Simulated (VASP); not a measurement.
A run of VASP 6.6.1 is set up as follows.

The input INCAR:

```
PREC = Accurate
ENCUT = 520
EDIFF = 1E-6
ISMEAR = 0
SIGMA = 0.04
LREAL = False
LASPH = True
NELM = 120
ALGO = Normal
ISIF = 2
LWAVE = False
LCHARG = False
LDIPOL = True
IDIPOL = 3
DIPOL = 0.5 0.5 0.622
GGA = PS
NBANDS = 28
GGA_COMPAT = False
NELMDL = -8
```

KPOINTS

```
Automatic mesh
0
Gamma
  12 12 1
```

The input POSCAR:

```
Zr2CO2
1.0
    3.2122135267      0.0000000000      0.0000000000
   -1.6061067633      2.7818585165      0.0000000000
    0.0000000000      0.0000000000     26.3400000000
O Zr C
2 2 1
Direct
    0.0000000000      0.0000000000      0.5331614258
    0.3333333333      0.6666666667      0.7112834473
    0.3333333333      0.6666666667      0.5691288844
    0.0000000000      0.0000000000      0.6752986265
    0.6666666667      0.3333333333      0.6222191079
```

Potentials or basis: VASP PAW PBE potentials, release 64 (O, Zr_sv, C).

Run with:

```bash
$ cat potpaw_PBE.64/O/POTCAR potpaw_PBE.64/Zr_sv/POTCAR potpaw_PBE.64/C/POTCAR > POTCAR
$ mpirun -np 1 vasp_std > vasp.out
```

Task: Predict the largest force.

Result: 0.047 eV/Å.

Task: What does it give for the band gap on the k mesh?

Result: 0.75 eV (least direct gap 1.70 eV).

Forces on the atoms (eV/Å):
```
O    0.000  0.000 -0.047
O    0.000  0.000  0.040
Zr   0.000  0.000  0.026
Zr   0.000  0.000 -0.017
C    0.000  0.000 -0.002
```

Caveat: semilocal functionals underestimate gaps, and a narrow one can read as zero; the PAW data sets were made with another functional, which shifts forces and pressure a little.

Time and hardware: the PBEsol single point behind this (5 atoms in its input) needed 2.5 min of wall time on one MPI rank of Intel Xeon (Emerald Rapids). The host was shared, so the time is rough.
